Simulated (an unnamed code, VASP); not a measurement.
# Two plane-wave programs on Ti4Mo

```
Ti Mo
1.0
    -3.61846    3.61846    1.61085
     3.61846   -3.61846    1.61085
     3.61846    3.61846   -1.61085
Ti Mo
4 1
Cartesian
  0.6561 2.0306 1.6108
  2.0306 -0.6561 1.6108
  1.5878 4.2746 0.0000
  2.9623 1.5878 0.0000
  0.0000 0.0000 0.0000
```

Alike in both runs: functional PBE; k mesh 5 × 5 × 5; occupations gaussian, width 0.2 eV; no spin polarisation.

The unnamed code relaxed the structure, and its values are those at the end. VASP's run is a single point on that final structure, the one shown.

```csv
,VASP,unnamed code
version,VASP 6.6.1,unnamed code
potentials or method,"VASP PAW PBE potentials, release 64 (Ti_sv, Mo_sv)","scalar-relativistic, plane waves, PAW"
plane-wave cutoff (eV),520,420
valence electrons in the cell,62,62
```

The unnamed code gave:

```
gap on the k mesh at the Fermi level (eV) : none
pressure (GPa)                            : 0.2
rms of the force components (eV/Å)        : 0.010
```

Question: Estimate VASP's values.

Answer: gap on the k mesh at the Fermi level (eV): none; pressure (GPa): 0.1; rms of the force components (eV/Å): 0.016.

A gap of «none» marks a metal or a gap that the smearing closes.

The k mesh is coarse, so the values compare programs but aren't converged.

Cost of the runs:

- unnamed code: 23 s of wall time on 1 thread of an Arm Neoverse V2, started by `dft run input.yaml --threads 1 --pin off --max-ram 2560MiB --backend cpu --events-out ev --progress --plain --runs-dir out`.

Each time is that of a single run on a host shared with other jobs, which can slow it. The unnamed code's time covers its whole relaxation, of 5 steps. The unnamed code was a development build. These times show the scale of the cost.
